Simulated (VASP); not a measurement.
# Na (Fm-3m) in VASP: relaxation of cell and atoms with LDA

Aim: the relaxation of cell and atoms of Na with LDA.

Everything below comes from runs of VASP 6.6.1. Logs are shortened: lines on timing, memory, paths and dates and some standing lists are left out, and cuts for length are marked.

### 1 The cell of the first run

Symmetry: Fm-3m, No. 225, cubic system. Conventional cell: a = 5.113 Å, b = 5.113 Å, c = 5.113 Å, α = 90.00°, β = 90.00°, γ = 90.00°. Na (site symmetry m-3m) has 12 Na at 3.62 Å within 4.7 Å.

This isn't the form of Na at room conditions, which is bcc.

### 2 Relaxation of cell and atoms, LDA

INCAR reads:

```
SYSTEM = Na
  PREC = Accurate
  ENCUT = 500
  EDIFF = 1E-7
  ISMEAR = -1
  SIGMA = 0.1
  LREAL = .FALSE.
  LASPH = .TRUE.
  NELM = 120
  ALGO = Normal
  ISIF = 3
  LWAVE = .FALSE.
  LCHARG = .FALSE.
  GGA = CA
  IBRION = 2
  NSW = 80
  EDIFFG = -0.03
  GGA_COMPAT = .FALSE.
  NELMIN = 4
```

KPOINTS reads:

```
regular mesh
0
G
  5 5 5
  0 0 0
```

POSCAR reads:

```
Na
1.0
    5.1126758506      0.0000000000      0.0000000000
    0.0000000000      5.1126758506      0.0000000000
    0.0000000000      0.0000000000      5.1126758506
Na
4
Direct
    0.0000000000      0.0000000000      0.0000000000
    0.0000000000      0.5000000000      0.5000000000
    0.5000000000      0.0000000000      0.5000000000
    0.5000000000      0.5000000000      0.0000000000
```

Potentials or basis: VASP PAW LDA potentials, release 64 (Na_pv).

Launch:

```sh
cat potpaw_LDA.64/Na_pv/POTCAR > POTCAR
mpirun -np 1 vasp_std > vasp.out
```

OUTCAR:

```text
SYSTEM = Na
   PREC = Accurate
   ENCUT = 500
   EDIFF = 1E-7
   ISMEAR = -1
   LREAL = .FALSE.
   LASPH = .TRUE.
   NELM = 120
   ISIF = 3
   GGA = CA
   IBRION = 2
   NSW = 80
   EDIFFG = -0.03
   NELMIN = 4

 ion  position               nearest neighbor table
   1  0.000  0.000  0.000-
   2  0.000  0.500  0.500-
   3  0.500  0.000  0.500-
   4  0.500  0.500  0.000-

  LATTYP: Found a simple cubic cell.
 ALAT       =     5.1126758506

  Lattice vectors:

 A1 = (   5.1126758506,   0.0000000000,   0.0000000000)
 A2 = (   0.0000000000,   5.1126758506,   0.0000000000)
 A3 = (   0.0000000000,   0.0000000000,   5.1126758506)

Analysis of symmetry for initial positions (statically):
=====================================================================
 Subroutine PRICEL returns following result:

  LATTYP: Found a face centered cubic cell.
 ALAT       =     5.1126758506

  Lattice vectors:

 A1 = (   2.5563379253,  -2.5563379253,   0.0000000000)
 A2 = (   2.5563379253,   0.0000000000,   2.5563379253)
 A3 = (   0.0000000000,  -2.5563379253,   2.5563379253)

   4 primitive cells build up your supercell.

 Routine SETGRP: Setting up the symmetry group for a
 simple cubic supercell.

 Subroutine GETGRP returns: Found 48 space group operations
 (whereof 48 operations were pure point group operations)
 out of a pool of 48 trial point group operations.

The static configuration has the point symmetry O_h .

Analysis of symmetry for dynamics (positions and initial velocities):
=====================================================================
 Subroutine PRICEL returns following result:

  LATTYP: Found a face centered cubic cell.
 ALAT       =     5.1126758506

  Lattice vectors:

 A1 = (   2.5563379253,  -2.5563379253,   0.0000000000)
 A2 = (   2.5563379253,   0.0000000000,   2.5563379253)
 A3 = (   0.0000000000,  -2.5563379253,   2.5563379253)

   4 primitive cells build up your supercell.

 Routine SETGRP: Setting up the symmetry group for a
 simple cubic supercell.
[... 80 lines left out ...]
   ISTART =      0    job   : 0-new  1-cont  2-samecut
   ICHARG =      2    charge: 1-file 2-atom 10-const
   ISPIN  =      1    spin polarized calculation?
   LNONCOLLINEAR =      F non collinear calculations
   LSORBIT =      F    spin-orbit coupling
   LASPH  =      T    aspherical Exc in radial PAW
   ENCUT  =  500.0 eV  36.75 Ry    6.06 a.u.   9.32  9.32  9.32*2*pi/ulx,y,z
   NELM   =    120;   NELMIN=  4; NELMDL= -5     # of ELM steps
   EDIFF  = 0.1E-06   stopping-criterion for ELM
   LREAL  =      F    real-space projection
   EDIFFG = -.3E-01   stopping-criterion for IOM
   NSW    =     80    number of steps for IOM
   IBRION =      2    ionic relax: 0-MD 1-quasi-New 2-CG
   NFREE  =      1    steps in history (QN), initial steepest desc. (CG)
   ISIF   =      3    stress and relaxation
   ISYM   =      2    0-nonsym 1-usesym 2-fastsym
   POTIM  = 0.5000    time-step for ionic-motion
   TEBEG  =    0.0;   TEEND  =   0.0 temperature during run
   PSTRESS=    0.0 pullay stress
   NELECT =      28.0000    total number of electrons
   NUPDOWN=      -1.0000    fix difference up-down
   EMIN   =  10.00;   EMAX   =-10.00  energy-range for DOS
   EFERMI =   0.00;   METHOD = LEGACY
   ISMEAR =    -1;   SIGMA  =   0.10  broadening in eV -4-tet -1-fermi 0-gaus
   EFERMI_NEDOS =   21; number of points for ismear=-14 and -15
   IALGO  =     38    algorithm
   IMIX   =      4    mixing-type and parameters
     AMIX     =   0.40;   BMIX     =  1.00
     AMIX_MAG =   1.60;   BMIX_MAG =  1.00
  volume/ion in A,a.u.               =      33.41       225.47
  Fermi-wavevector in a.u.,A,eV,Ry     =   0.972328  1.837433 12.863231  0.945421
  Thomas-Fermi vector in A             =   2.102617
   LORBIT       =      0    0 simple, 1 ext, 2 COOP (PROOUT), +10 PAW based schemes
   GGA     = CA    functional components
   LHFCALC =     F    Hartree Fock is set to
   AEXX    =    0.0000 exact exchange contribution
   IVDW    =     0    specifies the selected vdW correction
   LEPSILON=     F    determine dielectric tensor
   LRPA    =     F    only Hartree local field effects (RPA)
 conjugate gradient relaxation of ions
 non-spin polarized calculation
  energy-cutoff  :      500.00
  volume of cell :      133.64
 maximum number of plane-waves:      3407
 NGX is ok and might be reduce to    40

 number of electron      27.9999997 magnetization

 Free energy of the ion-electron system (eV)
  ---------------------------------------------------
  ext. energy  EPLUGINS =         0.00000000
  ---------------------------------------------------
  free energy    TOTEN  =        -5.87839809 eV

  energy without entropy =       -5.84613490  energy(sigma->0) =       -5.86226649

 E-fermi :   0.4649     XC(G=0):  -7.0258

 val. band max:        0.1895101610   @ k =   0.4000   0.4000   0.2000
 cond. band min:       0.6365956876   @ k =   0.2000   0.0000   0.0000
 fundamental gap:      0.4470855266
 Fermi energy:         0.4648796112

 k-point     1 :       0.0000    0.0000    0.0000
  band No.  band energies     occupation
      1     -24.4460      2.00000
      2     -24.4460      2.00000
      3     -24.4460      2.00000
      4     -24.4161      2.00000
      5     -24.4161      2.00000
      6     -24.4161      2.00000
[... 187 lines left out ...]
      5     -24.4074      2.00000
      6     -24.4074      2.00000
[... 10 lines left out ...]
     17       2.0307      0.00000
     18       2.0307      0.00000

------------------------ aborting loop because EDIFF is reached ----------------------------------------

  FORCE on cell =-STRESS in cart. coord.  units (eV):
  Direction    XX          YY          ZZ          XY          YZ          ZX
  --------------------------------------------------------------------------------------
  -------------------------------------------------------------------------------------
  Total       -0.0577568     -0.0577568     -0.0577568      0.0000000      0.0000000      0.0000000
  in kB       -0.6924186     -0.6924186     -0.6924186      0.0000000      0.0000000      0.0000000
  external PRESSURE =      -0.6924186 kB  Pullay stress =       0.0000000 kB

 VOLUME and BASIS-vectors are now :
 -----------------------------------------------------------------------------
  energy-cutoff  :      500.00
  volume of cell :      133.64
      direct lattice vectors                 reciprocal lattice vectors
     5.112675851  0.000000000  0.000000000     0.195592294  0.000000000  0.000000000
     0.000000000  5.112675851  0.000000000     0.000000000  0.195592294  0.000000000
     0.000000000  0.000000000  5.112675851     0.000000000  0.000000000  0.195592294

 POSITION                                       TOTAL-FORCE (eV/Angst)
 -----------------------------------------------------------------------------------
      0.00000      0.00000      0.00000         0.000000      0.000000      0.000000
      0.00000      2.55634      2.55634         0.000000     -0.000000     -0.000000
      2.55634      0.00000      2.55634         0.000000     -0.000000     -0.000000
      2.55634      2.55634      0.00000        -0.000000     -0.000000     -0.000000
 -----------------------------------------------------------------------------------
    total drift:                               -0.000000      0.000000     -0.000000

  FREE ENERGIE OF THE ION-ELECTRON SYSTEM (eV)
  ---------------------------------------------------
  free  energy   TOTEN  =        -5.8783980855 eV

  energy  without entropy=       -5.8461348986  energy(sigma->0) =       -5.86226649

 reached required accuracy - stopping structural energy minimisation
```

OSZICAR:

```text
N       E                     dE             d eps       ncg     rms          rms(c)
DAV:   1     0.206242274433E+03    0.20624E+03   -0.15332E+04   384   0.148E+03
DAV:   2     0.438335979715E+01   -0.20186E+03   -0.19978E+03   360   0.385E+02
DAV:   3    -0.570756690454E+01   -0.10091E+02   -0.99820E+01   418   0.113E+02
DAV:   4    -0.588386467210E+01   -0.17630E+00   -0.17583E+00   432   0.135E+01
DAV:   5    -0.588723606064E+01   -0.33714E-02   -0.33713E-02   382   0.203E+00    0.412E-01
DAV:   6    -0.588173268750E+01    0.55034E-02   -0.37925E-03   458   0.852E-01    0.267E-01
DAV:   7    -0.587846353937E+01    0.32691E-02   -0.48410E-03   388   0.849E-01    0.440E-02
DAV:   8    -0.587839777492E+01    0.65764E-04   -0.48862E-04   384   0.406E-01    0.627E-03
DAV:   9    -0.587839779161E+01   -0.16697E-07   -0.11021E-05   408   0.525E-02    0.287E-03
DAV:  10    -0.587839808083E+01   -0.28921E-06   -0.85591E-07   386   0.134E-02    0.329E-04
DAV:  11    -0.587839808551E+01   -0.46803E-08   -0.11639E-08   192   0.153E-03
   1 F= -.58783981E+01 E0= -.58622665E+01  d E =-.587840E+01
```

CONTCAR:

```text
Na
   1.00000000000000
     5.1126758505999996    0.0000000000000000    0.0000000000000000
     0.0000000000000000    5.1126758505999996    0.0000000000000000
     0.0000000000000000    0.0000000000000000    5.1126758505999996
  Na
     4
Direct
     0.0000000000000000    0.0000000000000000    0.0000000000000000
     0.0000000000000000    0.5000000000000000    0.5000000000000000
     0.5000000000000000    0.0000000000000000    0.5000000000000000
     0.5000000000000000    0.5000000000000000    0.0000000000000000

  0.00000000E+00  0.00000000E+00  0.00000000E+00
  0.00000000E+00  0.00000000E+00  0.00000000E+00
  0.00000000E+00  0.00000000E+00  0.00000000E+00
  0.00000000E+00  0.00000000E+00  0.00000000E+00
```

Wall time 15 s (1 thread of Intel Xeon 8481C, shared host); peak memory 0.18 GiB.

Results:

```
Free energy             : -5.8784 eV
Pressure after relaxing : -0.1 GPa
Band gap on the k mesh  : zero (bands 14 and 15 overlap by 2.38 eV)
```

Final structure:
```xyz
4
Lattice="5.1127 0.0000 0.0000 0.0000 5.1127 0.0000 0.0000 0.0000 5.1127" Properties=species:S:1:pos:R:3 pbc="T T T"
Na    0.0000    0.0000    0.0000
Na    0.0000    2.5563    2.5563
Na    2.5563    0.0000    2.5563
Na    2.5563    2.5563    0.0000
```

Caveat: the relaxation stopped at its first step, so nothing moved.

The gap in the log of VASP goes by the Fermi energy; the results here count the filled bands.